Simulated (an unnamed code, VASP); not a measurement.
**Two plane-wave programs on Rh**

INCAR

```
PREC = Accurate
ENCUT = 520
EDIFF = 1E-6
ISMEAR = 0
SIGMA = 0.15
LREAL = F
LASPH = T
NELM = 80
ALGO = Fast
ISIF = 2
LWAVE = F
LCHARG = T
GGA = PS
LELF = T
LVHAR = T
NBANDS = 54
```

KPOINTS

```
regular mesh
0
Gamma
  25 25 5
```

The input POSCAR:

```
Rh
1.0
    1.8899965795     -1.8899965795      0.0000000000
    1.8899965795      0.0000000000     -1.8899965795
    7.4733837776      7.4733837776      7.4733837776
Rh
6
Direct
    0.6666666667      0.6666666667      0.0842821510
    0.0000000000      0.0000000000      0.9272722591
    0.3333333333      0.3333333333      0.2528801726
    0.6666666667      0.6666666667      0.5900762158
    0.0000000000      0.0000000000      0.4214781942
    0.3333333333      0.3333333333      0.7586742375
```

Input for the unnamed code:

```yaml
crystal:
  lattice:
    - [1.8899965795, -1.8899965795, 0.0]
    - [1.8899965795, 0.0, -1.8899965795]
    - [7.4733837776, 7.4733837776, 7.4733837776]
  atoms:
    - { symbol: Rh, position: [0.6666666667, 0.6666666667, 0.084282151] }
    - { symbol: Rh, position: [0.0, 0.0, 0.9272722591] }
    - { symbol: Rh, position: [0.3333333333, 0.3333333333, 0.2528801726] }
    - { symbol: Rh, position: [0.6666666667, 0.6666666667, 0.5900762158] }
    - { symbol: Rh, position: [0.0, 0.0, 0.4214781942] }
    - { symbol: Rh, position: [0.3333333333, 0.3333333333, 0.7586742375] }
basis:
  ecutwfc: 420
kpoints:
  mp_grid: { grid: [25, 25, 5] }
hamiltonian:
  xc: pbesol
scf:
  occupations: { method: gaussian, width: 0.15 }
output:
  forces: true
  stress: true
  eigenvalues: true
```

Alike in both runs: task single point; functional PBEsol; k mesh 25 × 25 × 5; occupations gaussian, width 0.15 eV; no spin polarisation.

```csv
,VASP,unnamed code
version,VASP 6.6.1,unnamed code
potentials or method,"VASP PAW PBE potentials, release 64 (Rh_pv)","scalar-relativistic, plane waves, PAW"
plane-wave cutoff (eV),520,420
valence electrons in the cell,90,102
```

|  | VASP | unnamed code | unnamed code less VASP |
| --- | --- | --- | --- |
| gap on the k mesh at the Fermi level (eV) | none | none | - |
| pressure (GPa) | 4.3 | 4.3 | +0.02 |
| traceless stress, the component that is largest in VASP (GPa) | 1.92 | 1.92 | 0.000 |
| rms of the force components (eV/Å) | 0.467 | 0.465 | -0.0020 |

VASP's potentials were made for PBE, not for PBEsol. Atom by atom the forces differ by 0.002 eV/Å (rms over components). A gap of «none» marks a metal or a gap that the smearing closes. VASP's potentials hold 90 valence electrons a cell and the unnamed code's 102, so a difference there can come from the potentials and not from the codes.

Run times:

- unnamed code: 14 s of wall time on 2 threads of an Intel Xeon 6975P-C (Granite Rapids), started by `dft run input.yaml --threads 2 --pin off --max-ram 5120MiB --backend cpu --events-out ev --progress --plain --runs-dir out`.

Each time is that of a single run on a shared host, so it is rough. A time includes anything else that the run computed. The unnamed code was a development build. These times show the scale of the cost.
